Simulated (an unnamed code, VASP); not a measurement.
# One calculation of As, two programs

The input INCAR:

```
ALGO = Normal
EDIFF = 1E-6
EDIFFG = -0.005
ENCUT = 600
GGA = PS
IBRION = 2
ISIF = 3
ISMEAR = 0
LASPH = True
LCHARG = False
LREAL = False
LWAVE = False
NELM = 100
NSW = 70
PREC = Accurate
SIGMA = 0.1
```

KPOINTS

```
k-points
0
Gamma
  12 12 10
```

POSCAR

```
As
1.0
    1.8680572768     -5.4147564453      0.0000000000
    1.8680572768      5.4147564453      0.0000000000
    0.0000000000      0.0000000000      4.2989676045
As
4
Direct
    0.1126485188      0.8873514812      0.0555640984
    0.6126485188      0.3873514812      0.4444359016
    0.8873514812      0.1126485188      0.9444359016
    0.3873514812      0.6126485188      0.5555640984
```

Input for the unnamed code:

```yaml
crystal:
  lattice:
    - [1.8680572768, -5.4147564453, 0.0]
    - [1.8680572768, 5.4147564453, 0.0]
    - [0.0, 0.0, 4.2989676045]
  atoms:
    - { symbol: As, position: [0.1126485188, 0.8873514812, 0.0555640984] }
    - { symbol: As, position: [0.6126485188, 0.3873514812, 0.4444359016] }
    - { symbol: As, position: [0.8873514812, 0.1126485188, 0.9444359016] }
    - { symbol: As, position: [0.3873514812, 0.6126485188, 0.5555640984] }
basis:
  ecutwfc: 420
kpoints:
  mp_grid: { grid: [12, 12, 10] }
hamiltonian:
  xc: pbesol
scf:
  occupations: { method: gaussian, width: 0.1 }
output:
  forces: true
  stress: true
  eigenvalues: true
  write_density: true
  write_potential: true
  elf: true
  volumetric_format: npy
relax:
  adjacent_minimum: "off"
  f_tol: 0.005
  max_steps: 50
  cell: { stress_tol: 0.05 }
```

Alike in both runs: task relaxation of cell and atoms; functional PBEsol; k mesh 12 × 12 × 10; occupations gaussian, width 0.1 eV; no spin polarisation.

|  | VASP | unnamed code |
| --- | --- | --- |
| version | VASP 6.6.1 | unnamed code |
| potentials or method | VASP PAW PBE potentials, release 64 (As) | scalar-relativistic, plane waves, PAW |
| plane-wave cutoff (eV) | 600 | 420 |
| valence electrons in the cell | 20 | 60 |

```tsv
	VASP	unnamed code	unnamed code less VASP
gap on the k mesh at the Fermi level, each at its own relaxed structure (eV)	none	none	-
relaxed volume (Å³/atom)	21.79	21.75	-0.036
relaxed length of the cell vector where the two differ most in proportion (Å)	5.748	5.745	-0.0034
```

VASP's potentials were made for PBE, not for PBEsol. A gap of «none» marks a metal or a gap that the smearing closes. VASP's potentials hold 20 valence electrons a cell and the unnamed code's 60, so a difference there can come from the potentials and not from the codes.

Time and hardware:

|  | unnamed code | VASP |
| --- | --- | --- |
| wall time | 142 s | not given |
| run on | 2 threads | 1 core |
| processor | Intel Xeon at 2.7 GHz | Intel Xeon 6975P-C (Granite Rapids) |
| launch command | `dft run input.yaml --threads 2 --pin off --max-ram 5120MiB --backend cpu --events-out ev --progress --plain --runs-dir out` | `mpirun -np 1 vasp_std > vasp.out` |

Each run was timed once on a host shared with other jobs, which can slow it. The unnamed code's time covers its whole relaxation, of 5 steps. The unnamed code was a development build. These times show the scale of the cost.
